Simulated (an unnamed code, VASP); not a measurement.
Given: the input of a run of the unnamed code on ZnSiP2.

File input.yaml:

```yaml
crystal:
  lattice:
    - [-2.7044964916, 2.7044964916, 5.2646676057]
    - [2.7044964916, -2.7044964916, 5.2646676057]
    - [2.7044964916, 2.7044964916, -5.2646676057]
  atoms:
    - { symbol: Zn, position: [0.75, 0.25, 0.5] }
    - { symbol: Zn, position: [0.0, 0.0, 0.0] }
    - { symbol: P, position: [0.1423012, 0.625, 0.0173012] }
    - { symbol: P, position: [0.6076988, 0.125, 0.9826988] }
    - { symbol: P, position: [0.875, 0.8576988, 0.4826988] }
    - { symbol: P, position: [0.375, 0.3923012, 0.5173012] }
    - { symbol: Si, position: [0.25, 0.75, 0.5] }
    - { symbol: Si, position: [0.5, 0.5, 0.0] }
hamiltonian:
  xc: r2scan
  pseudopotentials: { kind: paw }
kpoints:
  mp_grid: { grid: [7, 7, 7] }
scf:
  occupations: { method: fermi_dirac, width: 0.05 }
output:
  forces: true
  stress: true
  eigenvalues: true
```

Potentials or basis: unnamed-code PAW.

Launch:

```bash
$ dft run input.yaml --threads 4 --pin off --max-ram 11264MiB --backend cpu --events-out ev --progress --plain --runs-dir out
```

Set up the same calculation for VASP 6.6.1. Potentials there: VASP PAW PBE potentials, release 64 (Zn, P, Si).

As run (the cutoff follows the program's own potentials):

POSCAR

```
ZnSiP2
1.0
   -2.7044964916      2.7044964916      5.2646676057
    2.7044964916     -2.7044964916      5.2646676057
    2.7044964916      2.7044964916     -5.2646676057
Zn P Si
2 4 2
Direct
    0.7500000000      0.2500000000      0.5000000000
    0.0000000000      0.0000000000      0.0000000000
    0.1423012000      0.6250000000      0.0173012000
    0.6076988000      0.1250000000      0.9826988000
    0.8750000000      0.8576988000      0.4826988000
    0.3750000000      0.3923012000      0.5173012000
    0.2500000000      0.7500000000      0.5000000000
    0.5000000000      0.5000000000      0.0000000000
```

Contents of INCAR.step1:

```
PREC = Accurate
ENCUT = 550
ISMEAR = -1
SIGMA = 0.05
LREAL = False
LASPH = True
NELM = 120
NBANDS = 36
GGA = PE
ALGO = Normal
EDIFF = 1E-5
LWAVE = True
LCHARG = False
GGA_COMPAT = False
```

INCAR.step2

```
PREC = Accurate
ENCUT = 550
EDIFF = 1E-6
ISMEAR = -1
SIGMA = 0.05
LREAL = False
LASPH = True
NELM = 120
ALGO = Normal
ISIF = 2
LWAVE = False
LCHARG = False
METAGGA = R2SCAN
LMIXTAU = True
NBANDS = 36
ISTART = 1
GGA_COMPAT = False
```

The input KPOINTS:

```
Automatic mesh
0
Gamma
  7 7 7
```

Potentials or basis: VASP PAW PBE potentials, release 64 (Zn, P, Si).

The run is started by

```console
$ cat potpaw_PBE.64/Zn/POTCAR potpaw_PBE.64/P/POTCAR potpaw_PBE.64/Si/POTCAR > POTCAR
$ cp INCAR.step1 INCAR
$ mpirun -np 1 vasp_std > vasp.out
$ cp INCAR.step2 INCAR
$ mpirun -np 1 vasp_std > vasp.out
```

Both were run:

|  | VASP | unnamed code | unnamed code less VASP |
| --- | --- | --- | --- |
| gap on the k mesh at the Fermi level (eV) | 1.61 | 1.60 | -0.011 |
| least direct gap on the mesh (eV) | 1.61 | 1.60 | -0.011 |
| pressure (GPa) | -1.8 | -1.6 | +0.22 |
| rms of the force components (eV/Å) | 0.019 | 0.003 | -0.0155 |

VASP's potentials were made for PBE, not for r2SCAN. Atom by atom the forces differ by 0.016 eV/Å (rms over components).

Noted on the unnamed code's run: odd divisions of the mesh miss points on the zone boundary, where band edges often lie, so the gap on the mesh can be too wide.

Time and hardware:

- unnamed code: 14 s of wall time on 4 threads of an AMD EPYC 7R43 (Zen 3), started by `dft run input.yaml --threads 4 --pin off --max-ram 11264MiB --backend cpu --events-out ev --progress --plain --runs-dir out`.

Each run was timed once on a shared host, so it is rough. A time includes anything else that the run computed. The unnamed code was a development build.
